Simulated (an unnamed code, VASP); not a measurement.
## Two plane-wave programs on C25O

```xyz
26
Lattice="5.0509 0.0000 0.0000 -2.5255 4.3742 0.0000 0.0000 0.0000 24.3676" Properties=species:S:1:pos:R:3 pbc="T T T"
C     0.0000    1.4581    4.0000
C    -1.2627    3.6452    4.0000
C     2.5255    1.4581    4.0000
C     1.2627    3.6452    4.0000
C     0.0000    0.0000    4.5155
C    -1.2627    2.1871    4.5155
C     2.5255    0.0000    4.5155
C     1.2627    2.1871    4.5155
C     0.0000    0.0000    6.0620
C    -1.2627    2.1871    6.0620
C     2.5255    0.0000    6.0620
C     1.2627    2.1871    6.0620
C     1.2627    0.7290    6.3989
C     0.0000    2.9162    6.3989
C     3.7882    0.7290    6.3989
C     2.5255    2.9162    6.3989
C     1.2627    0.7290   10.3673
C     0.0000    2.9162   10.3673
C     3.7882    0.7290   10.3673
C     2.5255    2.9162   10.3673
C     0.0000    1.4581   10.3676
C    -1.2627    3.6452   10.3676
C     2.5255    1.4581   10.3676
C     1.2627    3.6452   10.3676
C     1.2627    3.6452   11.9376
O     2.1327    4.1475   12.5176
```

Alike in both runs: task single point; functional PBE; k mesh 6 × 6 × 1; occupations gaussian, width 0.05 eV; no spin polarisation.

```csv
,VASP,unnamed code
version,VASP 6.6.1,unnamed code
potentials or method,"VASP PAW PBE potentials, release 64 (C, O)","scalar-relativistic, plane waves, PAW"
plane-wave cutoff (eV),520,420
valence electrons in the cell,106,106
```

|  | VASP | unnamed code | unnamed code less VASP |
| --- | --- | --- | --- |
| gap on the k mesh at the Fermi level (eV) | none | none | - |
| rms of the force components (eV/Å) | 2.349 | 2.346 | -0.0033 |

Atom by atom the forces differ by 0.127 eV/Å (rms over components). A gap of «none» marks a metal or a gap that the smearing closes. The functional is the same, so the differences come from potentials, cutoffs and numerics.

Noted on VASP's run: the standard files for N, O and F lose accuracy on very short bonds.

Time and hardware:

|  | VASP | unnamed code |
| --- | --- | --- |
| wall time | not given | 62 s |
| run on | 1 core | 2 threads |
| processor | Intel Xeon 8259CL | Arm Neoverse N1 |
| launch command | `mpirun -np 1 vasp_std > vasp.out` | `dft run input.yaml --threads 2 --pin off --max-ram 6144MiB --backend cpu --events-out ev --progress --plain --runs-dir out` |

Each time is that of a single run on a host shared with other jobs, which can slow it. A time includes anything else that the run computed. The unnamed code was a development build. These times show the scale of the cost.
